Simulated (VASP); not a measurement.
Input of a VASP 6.6.1 run:

INCAR

```
PREC = Accurate
ENCUT = 500
EDIFF = 1E-6
ISMEAR = 0
SIGMA = 0.1
LREAL = False
LASPH = True
NELM = 120
ALGO = Normal
ISIF = 2
LWAVE = False
LCHARG = False
GGA = PE
NBANDS = 34
GGA_COMPAT = False
```

Contents of KPOINTS:

```
regular mesh
0
Gamma
  10 10 10
```

POSCAR

```
W3Au
1.0
    4.8978088747      0.0000000000      0.0000000000
    0.0000000000      4.8978088747      0.0000000000
    0.0000000000      0.0000000000      4.8978088747
W Au
3 1
Direct
    0.5000000000      0.0000000000      0.0000000000
    0.0000000000      0.5000000000      0.0000000000
    0.0000000000      0.0000000000      0.5000000000
    0.0000000000      0.0000000000      0.0000000000
```

Potentials or basis: VASP PAW PBE potentials, release 64 (W_sv, Au).

Launch:

```sh
$ cat potpaw_PBE.64/W_sv/POTCAR potpaw_PBE.64/Au/POTCAR > POTCAR
$ mpirun -np 1 vasp_std > vasp.out
```

Q: Estimate the band gap on the k mesh.

A: Zero (an odd number of electrons rules out a gap without spin polarisation).

Q: Predict the pressure.

A: 0.0 GPa.

Caveat: spin-orbit coupling is left out, which moves the levels of the heavy elements.

Run time: the PBE single point behind this (4 atoms in its input) took 1.8 min on one MPI rank of Intel Xeon (Emerald Rapids). The host was shared with other jobs.
